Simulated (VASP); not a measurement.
# HfTe2 in VASP: a series of runs, part 2 of 2

VASP 6.6.1. The steps go on from the part before.

## 4. Single point, PBE+D3(BJ) (layers slid over each other)

INCAR

```
SYSTEM = HfTe2
  PREC = Accurate
  ENCUT = 400
  EDIFF = 1E-6
  ISMEAR = 0
  SIGMA = 0.1
  LREAL = .FALSE.
  LASPH = .TRUE.
  NELM = 120
  ALGO = Normal
  ISIF = 2
  LWAVE = .FALSE.
  LCHARG = .FALSE.
  LDIPOL = .TRUE.
  IDIPOL = 3
  DIPOL = 0.5 0.5 0.407
  GGA = PE
  IVDW = 12
  NBANDS = 31
  GGA_COMPAT = .FALSE.
  NELMDL = -8
```

KPOINTS

```
regular mesh
0
G
  9 9 1
  0 0 0
```

POSCAR

```
HfTe2
1.0
    3.9048264676      0.0000000000      0.0000000000
   -1.9524132338      3.3816789183      0.0000000000
    0.0000000000      0.0000000000     24.6799808171
Hf Te
2 4
Direct
    0.0000000000      0.0000000000      0.2550648338
    0.3333333333     -0.3333333333      0.5597648440
    0.3333333333      0.6666666667      0.3277956522
    0.6666666667      0.3333333333      0.1823340153
    0.6666666667      0.3333333333      0.6324956625
    1.0000000000      0.0000000000      0.4870340256
```

Potentials or basis: VASP PAW PBE potentials, release 64 (Hf_pv, Te).

The run is started by

```console
$ cat potpaw_PBE.64/Hf_pv/POTCAR potpaw_PBE.64/Te/POTCAR > POTCAR
$ mpirun -np 1 vasp_std > vasp.out
```

OUTCAR:

```text
SYSTEM = HfTe2
   PREC = Accurate
   ENCUT = 400
   EDIFF = 1E-6
   ISMEAR = 0
   LREAL = .FALSE.
   LASPH = .TRUE.
   NELM = 120
   ISIF = 2
   GGA = PE
   IVDW = 12
   NELMDL = -8
 IVDW          = 12

 ion  position               nearest neighbor table
   1  0.000  0.000  0.255-   3 2.88   3 2.88   3 2.88   4 2.88   4 2.88   4 2.88
   2  0.333  0.667  0.560-   6 2.88   6 2.88   6 2.88   5 2.88   5 2.88   5 2.88
   3  0.333  0.667  0.328-   1 2.88   1 2.88   1 2.88
   4  0.667  0.333  0.182-   1 2.88   1 2.88   1 2.88
   5  0.667  0.333  0.632-   2 2.88   2 2.88   2 2.88
   6  0.000  0.000  0.487-   2 2.88   2 2.88   2 2.88

  LATTYP: Found a hexagonal cell.
 ALAT       =     3.9048264676
 C/A-ratio  =     6.3203783886

  Lattice vectors:

 A1 = (   3.9048264676,   0.0000000000,   0.0000000000)
 A2 = (  -1.9524132338,   3.3816789183,   0.0000000000)
 A3 = (   0.0000000000,   0.0000000000,  24.6799808171)

Analysis of symmetry for initial positions (statically):
=====================================================================
 Subroutine PRICEL returns:
 Original cell was already a primitive cell.

 Routine SETGRP: Setting up the symmetry group for a
 hexagonal supercell.

 Subroutine GETGRP returns: Found 12 space group operations
 (whereof  6 operations were pure point group operations)
 out of a pool of 24 trial point group operations.

The static configuration has the point symmetry C_3v.
 The point group associated with its full space group is D_3d.

Analysis of symmetry for dynamics (positions and initial velocities):
=====================================================================
 Subroutine PRICEL returns:
 Original cell was already a primitive cell.

 Routine SETGRP: Setting up the symmetry group for a
 hexagonal supercell.

 Subroutine GETGRP returns: Found 12 space group operations
 (whereof  6 operations were pure point group operations)
 out of a pool of 24 trial point group operations.

The dynamic configuration has the point symmetry C_3v.
 The point group associated with its full space group is D_3d.

[... 124 lines left out ...]
 non-spin polarized calculation
 Gauss-broadening in eV      SIGMA  =   0.10
  energy-cutoff  :      400.00
  volume of cell :      325.90
 maximum number of plane-waves:      5955
 NGX is ok and might be reduce to    28
   NGX = 13   NGY = 13   NGZ = 81

 dipolmoment           0.000000      0.000000      0.000225 electrons x Angstroem

 number of electron      44.0000001 magnetization

 dipolmoment           0.000000      0.000000     -0.000018 electrons x Angstroem

 Free energy of the ion-electron system (eV)
  ---------------------------------------------------
  ext. energy  EPLUGINS =         0.00000000
  ---------------------------------------------------
  free energy    TOTEN  =       -37.31983372 eV

  energy without entropy =      -37.30501361  energy(sigma->0) =      -37.31242366

 E-fermi :   0.8853     XC(G=0):  -5.8139

 val. band max:        0.8469316423   @ k =   0.1111  -0.0000   0.0000
 cond. band min:       0.9198605830   @ k =   0.4444   0.0000   0.0000
 fundamental gap:      0.0729289407
 Fermi energy:         0.8853195656

 k-point     1 :       0.0000    0.0000    0.0000
  band No.  band energies     occupation
      1     -30.5754      2.00000
      2     -30.5754      2.00000
      3     -30.5753      2.00000
      4     -30.5753      2.00000
      5     -30.5704      2.00000
      6     -30.5703      2.00000
[... 397 lines left out ...]
     30       4.7924      0.00000
     31       4.7924      0.00000

------------------------ aborting loop because EDIFF is reached ----------------------------------------

 vacuum level on the upper side and lower side of the slab       (xc-potential included)        -0.201        -0.204

 Edisp (eV)   -2.08526

 E8    (eV) :    -1.0321

  FORCE on cell =-STRESS in cart. coord.  units (eV):
  Direction    XX          YY          ZZ          XY          YZ          ZX
  --------------------------------------------------------------------------------------
  -------------------------------------------------------------------------------------
  Total      -0.28370    -0.28370    -1.14771     0.00000     0.00000     0.00000
  in kB      -1.39475    -1.39475    -5.64238     0.00000     0.00000     0.00000
  external pressure =       -2.81 kB  Pullay stress =        0.00 kB

 VOLUME and BASIS-vectors are now :
 -----------------------------------------------------------------------------
  energy-cutoff  :      400.00
  volume of cell :      325.90
      direct lattice vectors                 reciprocal lattice vectors
     3.904826468  0.000000000  0.000000000     0.256093327  0.147855551  0.000000000
    -1.952413234  3.381678918  0.000000000     0.000000000  0.295711102  0.000000000
     0.000000000  0.000000000 24.679980817     0.000000000  0.000000000  0.040518670

 POSITION                                       TOTAL-FORCE (eV/Angst)
 -----------------------------------------------------------------------------------
      0.00000      0.00000      6.29500        -0.000000      0.000000      0.043345
     -0.00000      2.25445     13.81499         0.000000     -0.000000     -0.043345
     -0.00000      2.25445      8.08999         0.000000      0.000000      0.060588
      1.95241      1.12723      4.50000        -0.000000     -0.000000      0.046014
      1.95241      1.12723     15.60998         0.000000      0.000000     -0.046014
      0.00000      0.00000     12.01999        -0.000000     -0.000000     -0.060588
 -----------------------------------------------------------------------------------
    total drift:                                0.000000     -0.000000     -0.000451

  FREE ENERGIE OF THE ION-ELECTRON SYSTEM (eV)
  ---------------------------------------------------
  free  energy   TOTEN  =       -39.4050931056 eV

  energy  without entropy=      -39.3902729950  energy(sigma->0) =      -39.39768305

 vacuum level on the upper side and lower side of the slab         5.508         5.508
```

Run time: 5.4 min. Hardware: 1 thread of Intel Xeon 8481C, shared host; peak memory 0.38 GiB.

Results:

```yaml
Free_energy: -39.4051 eV
Largest_force: 0.061 eV/Å
Band_gap_on_the_k_mesh: zero (bands 22 and 23 overlap by 0.59 eV)
Dispersion_energy_per_atom: -0.348 eV
```

Forces on the atoms (eV/Å):
```
Hf   0.000  0.000  0.043
Hf   0.000  0.000 -0.043
Te   0.000  0.000  0.061
Te   0.000  0.000  0.046
Te   0.000  0.000 -0.046
Te   0.000  0.000 -0.061
```

Caveat: the cell differs from its parent crystal (layers slid over each other); spin-orbit coupling is left out, which moves the levels of the heavy elements.

## 5. Summary

| cell | gap on the mesh (eV) | largest force (eV/Å) |
| --- | --- | --- |
| as given, atomic positions A | none | 0.07 |
| as given, atomic positions B | none | 0.05 |
| as given, atomic positions C | none | 0.06 |

Alike in all rows: task single point; level PBE+D3(BJ); potentials or basis VASP PAW PBE potentials, release 64 (Hf_pv, Te); no spin polarisation; k mesh 9 × 9 × 1; cutoff (eV) 400; smearing gaussian 0.1 eV.

Caveats: spin-orbit coupling is left out, which moves the levels of the heavy elements.

Total energies depend on the potentials used, so only differences within one code and one set of settings carry meaning.

The gap in the log of VASP goes by the Fermi energy; the results here count the filled bands.